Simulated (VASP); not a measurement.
# Si30B (a cell with a defect) in VASP: notebook, part 2 of 2

VASP 6.6.1. Earlier steps stand in the parts before.

### Step 3. Single point, PBE, collinear spin

INCAR reads:

```
SYSTEM = Si30B
ALGO = Normal ; EDIFF = 1E-6
ENCUT = 420 ; GGA = PE
GGA_COMPAT = .FALSE. ; ISIF = 2
ISMEAR = -1 ; ISPIN = 2
LASPH = .TRUE. ; LCHARG = .TRUE.
LELF = .TRUE. ; LORBIT = 11
LREAL = Auto ; LVHAR = .TRUE.
LWAVE = .FALSE. ; MAGMOM = 0.01 0 0 0.01 0.01 0.01 0.01 0.01 0.01 0 0 0.01 0 0.01 0 0.01 0.01 0 0 0.01 0.01 0.01 0.17 0 0.01 0 0 0.01 0 0.01 0.04
NBANDS = 86 ; NELM = 200
NUPDOWN = 1.0 ; PREC = Accurate
SIGMA = 0.01
```

KPOINTS reads:

```
k-points
0
G
  1 1 1
  0 0 0
```

POSCAR reads:

```
Si30B
1.0
   -5.4697269700      5.4697269700      5.4697269700
    5.4697269700     -5.4697269700      5.4697269700
    5.4697269700      5.4697269700     -5.4697269700
Si B
30 1
Direct
    0.0025628336      0.0067723673      0.2485454955
    0.0038620758      0.2517518713      0.0056254179
    0.0126235734      0.5042502149      0.7401094282
    0.0025272742      0.7517547078      0.4999449726
    0.2530326482      0.0067177028      0.0052520903
    0.2533752613      0.2580451470      0.7520035319
    0.2475983733      0.7424630191      0.2521466807
    0.4962864719     -0.0095730555      0.7483317764
    0.4891074115      0.2675788038      0.5017190099
    0.5075845678      0.5088819817      0.2847166794
    0.4978962414      0.7461417220     -0.0047411873
    0.7455372128      0.0108276885      0.5001012875
    0.7713625421      0.2640213137      0.2594392751
    0.7488909451      0.5019860251     -0.0051595811
    0.7198458025      0.7231942329      0.7153421042
   -0.0034426764      0.0049388206      0.4998180924
    0.0486299410      0.2811494995      0.2809349550
    0.0004300946      0.4976727385     -0.0101936532
   -0.0061486616      0.7488382916      0.7453095049
    0.2471544754     -0.0038149985      0.2502354336
    0.2573207050      0.2604675714      0.0123986993
    0.2686135904      0.4997390208      0.7194302424
    0.2563532892      0.7233311684      0.4999219367
    0.5094569647      0.0062224312      0.0087676223
    0.4964597895      0.2453327209      0.7507613310
    0.4990543431      0.7490959828      0.2546599689
    0.7443178649     -0.0066624898      0.7443171336
    0.7468695462      0.2659881394      0.4996064730
    0.7496764505      0.5034328066      0.2527627992
    0.7439996589      0.7476420711     -0.0131971852
    0.2810430956      0.4925214759      0.5014760362
```

Potentials or basis: VASP PAW PBE potentials, release 64 (Si, B).

Command:

```sh
cat potpaw_PBE.64/Si/POTCAR potpaw_PBE.64/B/POTCAR > POTCAR
mpirun -np 1 vasp_gam > vasp.out
```

OUTCAR:

```text
SYSTEM = Si30B
   EDIFF = 1E-6
   ENCUT = 420
   GGA = PE
   ISIF = 2
   ISMEAR = -1
   ISPIN = 2
   LASPH = .TRUE.
   LORBIT = 11
   LREAL = Auto
   NELM = 200
   NUPDOWN = 1.0
   PREC = Accurate

 ion  position               nearest neighbor table
   1  0.003  0.007  0.249-  20 2.35  17 2.38  16 2.41  30 2.46
   2  0.004  0.252  0.006-  21 2.35  18 2.39  17 2.40  27 2.46
   3  0.013  0.504  0.740-  28 2.36  19 2.37  18 2.43  22 2.51
   4  0.003  0.752  0.500-  19 2.36  29 2.36  16 2.42  23 2.51
   5  0.253  0.007  0.005-  21 2.37  20 2.37  24 2.42  19 2.45
   6  0.253  0.258  0.752-  25 2.35  22 2.37  16 2.41  21 2.45
   7  0.248  0.742  0.252-  26 2.35  18 2.39  23 2.39  20 2.41
   8  0.496  0.990  0.748-  27 2.35  24 2.38  23 2.40  25 2.41
   9  0.489  0.268  0.502-  25 2.42  20 2.43  28 2.45
  10  0.508  0.509  0.285-  26 2.41  29 2.43  21 2.44
  11  0.498  0.746  0.995-  30 2.35  24 2.39  22 2.40  26 2.44
  12  0.746  0.011  0.500-  27 2.38  26 2.38  16 2.40  28 2.41
  13  0.771  0.264  0.259-  28 2.36  29 2.36  24 2.43  17 2.51
  14  0.749  0.502  0.995-  30 2.37  25 2.38  18 2.41  29 2.44
  15  0.720  0.723  0.715-  27 2.40  30 2.43  19 2.43
[... 423 lines left out ...]
 VOLUME and BASIS-vectors are now :
 -----------------------------------------------------------------------------
  energy-cutoff  :      420.00
  volume of cell :      654.57
      direct lattice vectors                 reciprocal lattice vectors
    -5.469726970  5.469726970  5.469726970     0.000000000  0.091412241  0.091412241
     5.469726970 -5.469726970  5.469726970     0.091412241  0.000000000  0.091412241
     5.469726970  5.469726970 -5.469726970     0.091412241  0.091412241  0.000000000

 POSITION                                       TOTAL-FORCE (eV/Angst)
 -----------------------------------------------------------------------------------
      1.38250      1.33645     -1.30841        -0.021649      0.021565     -0.018169
      1.38666     -1.32512      1.36737         0.006703      0.068981      0.028242
      6.73726      1.35913     -1.22104         0.070294      0.060487     -0.052583
      6.83263     -1.36351      1.39115        -0.170116      0.184020      0.029478
     -1.31855      1.37600      1.39204        -0.000511      0.060640      0.014997
      4.13880      4.08771     -1.31592         0.023621      0.018050     -0.040698
[... 23 lines left out ...]
      5.41746      5.37762      2.76133        -0.045716      0.030229     -0.002193
      3.89967      1.58621      1.48825         1.418768     -1.376655     -0.434555
 -----------------------------------------------------------------------------------
    total drift:                               -0.000389      0.001587     -0.001361

  FREE ENERGIE OF THE ION-ELECTRON SYSTEM (eV)
  ---------------------------------------------------
  free  energy   TOTEN  =      -161.3964173067 eV

  energy  without entropy=     -161.3955334987  energy(sigma->0) =     -161.39597540

 total charge

# of ion       s       p       d       tot
------------------------------------------
    1        0.746   0.914   0.000   1.660
    2        0.747   0.913   0.000   1.660
    3        0.749   0.898   0.000   1.646
    4        0.750   0.904   0.000   1.653
    5        0.745   0.905   0.000   1.650
    6        0.744   0.917   0.000   1.661
[... 23 lines left out ...]
   30        0.746   0.905   0.000   1.651
   31        0.677   0.925   0.000   1.602
--------------------------------------------------
tot         23.203  27.781   0.000  50.984

 magnetization (x)

# of ion       s       p       d       tot
------------------------------------------
    1        0.002   0.001   0.000   0.003
    2        0.004   0.004   0.000   0.008
    3        0.002   0.000   0.000   0.002
    4        0.006   0.002   0.000   0.008
    5        0.001   0.001   0.000   0.003
    6        0.000   0.003   0.000   0.003
[... 23 lines left out ...]
   30        0.000   0.006   0.000   0.006
   31        0.000   0.012   0.000   0.012
--------------------------------------------------
tot          0.082   0.267   0.000   0.348
```

OSZICAR:

```text
N       E                     dE             d eps       ncg     rms          rms(c)
DAV:   1     0.534127842774E+03    0.53413E+03   -0.47069E+04   344   0.105E+03
DAV:   2    -0.101044617849E+03   -0.63517E+03   -0.58781E+03   472   0.188E+02
DAV:   3    -0.162780484476E+03   -0.61736E+02   -0.59962E+02   432   0.545E+01
DAV:   4    -0.164240465401E+03   -0.14600E+01   -0.14529E+01   408   0.105E+01
DAV:   5    -0.164273023151E+03   -0.32558E-01   -0.32483E-01   410   0.161E+00    0.177E+01
DAV:   6    -0.162057429866E+03    0.22156E+01   -0.31950E+00   474   0.418E+00    0.107E+01
DAV:   7    -0.161372239506E+03    0.68519E+00   -0.22118E+00   380   0.344E+00    0.269E+00
DAV:   8    -0.161387854307E+03   -0.15615E-01   -0.25161E-01   386   0.128E+00    0.814E-01
DAV:   9    -0.161391963520E+03   -0.41092E-02   -0.27230E-02   408   0.459E-01    0.501E-01
DAV:  10    -0.161394273051E+03   -0.23095E-02   -0.75348E-03   382   0.229E-01    0.283E-01
DAV:  11    -0.161395668438E+03   -0.13954E-02   -0.20041E-03   404   0.115E-01    0.135E-01
DAV:  12    -0.161396237416E+03   -0.56898E-03   -0.53403E-04   360   0.643E-02    0.602E-02
DAV:  13    -0.161396378198E+03   -0.14078E-03   -0.15351E-04   350   0.354E-02    0.290E-02
DAV:  14    -0.161396409841E+03   -0.31643E-04   -0.29891E-05   366   0.153E-02    0.988E-03
DAV:  15    -0.161396415422E+03   -0.55812E-05   -0.61448E-06   356   0.704E-03    0.489E-03
DAV:  16    -0.161396416896E+03   -0.14739E-05   -0.13958E-06   232   0.358E-03    0.226E-03
DAV:  17    -0.161396417307E+03   -0.41063E-06   -0.35087E-07   172   0.181E-03
   1 F= -.16139642E+03 E0= -.16139598E+03  d E =-.883808E-03  mag=     1.0000
```

stdout:

```text
POSCAR found type information on POSCAR SiB
 POSCAR found :  2 types and      31 ions
 scaLAPACK will be used
 LDA part: xc-table for (Slater+PW92), standard interpolation
 POSCAR, INCAR and KPOINTS ok, starting setup
 FFT: planning ... GRIDC
 FFT: planning ... GRID_SOFT
 FFT: planning ... GRID
 WAVECAR not read
 entering main loop
```

Wall time 3.5 min (1 thread of Intel Xeon 8481C, shared host); peak memory 0.73 GiB.

Results:

```
Free energy                                           : -161.3964 eV
Pressure                                              : -3.6 GPa
Largest force                                         : 2.024 eV/Å
Net moment                                            : 1.00 μB per cell
Site moments                                          : Si +0.00, +0.01, +0.09, +0.06, -0.00, +0.02 (each value once); B +0.01 μB
Valence electrons inside the program's atomic spheres : Si 1.66, 1.65, 1.67, 1.60, 1.59, 1.58, 1.63, 1.61 (each value once); B 1.60
```

Forces in eV/Å, atoms in the order of the input:
```
Si  -0.022  0.022 -0.018
Si   0.007  0.069  0.028
Si   0.070  0.060 -0.053
Si  -0.170  0.184  0.029
Si  -0.001  0.061  0.015
Si   0.024  0.018 -0.041
Si   0.055  0.082  0.003
Si  -0.050 -0.025  0.023
Si  -0.151  0.219  0.201
Si  -0.095  0.096  0.176
Si  -0.011  0.013 -0.002
Si  -0.084  0.104 -0.025
Si  -0.019 -0.073 -0.059
Si  -0.039  0.054  0.026
Si  -0.019  0.096  0.135
Si  -0.116  0.097 -0.011
Si  -0.025 -0.171 -0.156
Si   0.013  0.000  0.031
Si  -0.039  0.031  0.057
Si   0.042 -0.017  0.073
Si  -0.089 -0.008  0.006
Si   0.119  0.016 -0.134
Si  -0.466  0.449 -0.175
Si  -0.066 -0.028  0.013
Si  -0.001 -0.043  0.040
Si  -0.013 -0.069  0.078
Si  -0.002 -0.009  0.064
Si  -0.134  0.105  0.014
Si  -0.090  0.013  0.099
Si  -0.046  0.030 -0.002
B    1.419 -1.377 -0.435
```

Caveat: the k points lie up to 0.81 Å⁻¹ apart, too coarse for converged energies, forces and pressures; the total moment is fixed, so each spin has its own Fermi level and the state may be an excited one.
